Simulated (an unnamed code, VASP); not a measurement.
## Two plane-wave programs on ZrS2

Contents of INCAR:

```
PREC = Accurate
ENCUT = 400
EDIFF = 1E-6
ISMEAR = 0
SIGMA = 0.04
LREAL = F
LASPH = T
NELM = 120
ALGO = Normal
ISIF = 2
LWAVE = F
LCHARG = F
LDIPOL = T
IDIPOL = 3
DIPOL = 0.5 0.5 0.377
GGA = CA
NBANDS = 19
GGA_COMPAT = F
NELMDL = -8
```

Contents of KPOINTS:

```
regular mesh
0
Gamma
  12 12 1
```

Contents of POSCAR:

```
ZrS2
1.0
    3.6575606619      0.0000000000      0.0000000000
   -1.8287803309      3.1675404491      0.0000000000
    0.0000000000      0.0000000000     24.0600000000
S Zr
2 1
Direct
    0.3333333333      0.6666666667      0.3178168870
    0.6666666667      0.3333333333      0.4358342108
    0.0000000000      0.0000000000      0.3765758894
```

Input for the unnamed code:

```yaml
crystal:
  lattice:
    - [3.6575606619, 0.0, 0.0]
    - [-1.8287803309, 3.1675404491, 0.0]
    - [0.0, 0.0, 24.06]
  atoms:
    - { symbol: S, position: [0.3333333333, 0.6666666667, 0.317816887] }
    - { symbol: Zr, position: [0.0, 0.0, 0.3765758894] }
    - { symbol: S, position: [0.6666666667, 0.3333333333, 0.4358342108] }
basis:
  ecutwfc: 420
kpoints:
  mp_grid: { grid: [12, 12, 1] }
hamiltonian:
  xc: lda
  pseudopotentials: { kind: paw, paw: { folder: soft_1 } }
scf:
  occupations: { method: gaussian, width: 0.04 }
  n_extra_bands: 7
  max_iter: 160
output:
  forces: true
  eigenvalues: true
  write_density: true
  write_potential: true
  elf: true
  volumetric_format: npy
efield:
  axis: 3
  dipole_correction: true
```

Alike in both runs: task single point; functional LDA; k mesh 12 × 12 × 1; occupations gaussian, width 0.04 eV; no spin polarisation.

```csv
,VASP,unnamed code
version,VASP 6.6.1,unnamed code
potentials or method,"VASP PAW LDA potentials, release 64 (S, Zr_sv), cutoff 400 eV","scalar-relativistic, plane waves, PAW"
valence electrons in the cell,24,24
```

```tsv
	VASP	unnamed code	unnamed code less VASP
gap on the k mesh at the Fermi level (eV)	1.12	1.12	+0.006
least direct gap on the mesh (eV)	1.58	1.58	+0.002
rms of the force components (eV/Å)	0.040	0.044	+0.0034
```

LDA's correlation is that of Perdew and Zunger in VASP and of Perdew and Wang (1992) in the unnamed code. The unnamed code's warnings: xc potential rough in thin density.

How long it took:

|  | unnamed code | VASP |
| --- | --- | --- |
| wall time | 8.2 s | not given |
| run on | 2 threads | 1 core |
| processor | Intel Xeon Platinum 8259CL (Skylake/Cascade Lake) | Intel Xeon 8259CL |
| launch command | `dft run input.yaml --threads 2 --pin off --max-ram 5120MiB --backend cpu --events-out ev --progress --plain --runs-dir out` | `mpirun -np 1 vasp_std > vasp.out` |

Each run was timed once on a shared host, so it is rough. A time includes anything else that the run computed. The unnamed code was a development build. These times show the scale of the cost.
